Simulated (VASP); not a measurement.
A run of VASP 6.6.1:

INCAR

```
  PREC = Accurate
  ENCUT = 600
  EDIFF = 1E-6
  ISMEAR = 0
  SIGMA = 0.05
  LREAL = F
  LASPH = T
  NELM = 120
  ALGO = Normal
  ISIF = 2
  LWAVE = F
  LCHARG = T
  LELF = T
  LVHAR = T
  NBANDS = 16
  GGA_COMPAT = F
```

KPOINTS

```
Automatic mesh
0
Gamma
  12 12 6
```

File POSCAR:

```
BN
1.0
    2.5668493687      0.0000000000      0.0000000000
   -1.2834246844      2.2229567610      0.0000000000
    0.0000000000      0.0000000000      4.0348305227
B N
2 2
Direct
    0.6666666667      0.3333333333      1.0266534510
    0.3333333333      0.6666666667      0.5266534510
    0.6666666667      0.3333333333      0.6252912690
    0.3333333333      0.6666666667      0.1252912690
```

Potentials or basis: VASP PAW LDA potentials, release 64 (B, N).

Launch:

```console
$ cat potpaw_LDA.64/B/POTCAR potpaw_LDA.64/N/POTCAR > POTCAR
$ mpirun -np 1 vasp_std > vasp.out
```

Hardware: 1 thread of Intel Xeon 8481C, with other jobs on the host.

How long does it take, and how much memory?

Wall time 29 s on 1 thread of Intel Xeon 8481C, with other jobs on the host, peak memory 0.15 GiB. Counts: scf iterations 12, k points 76.
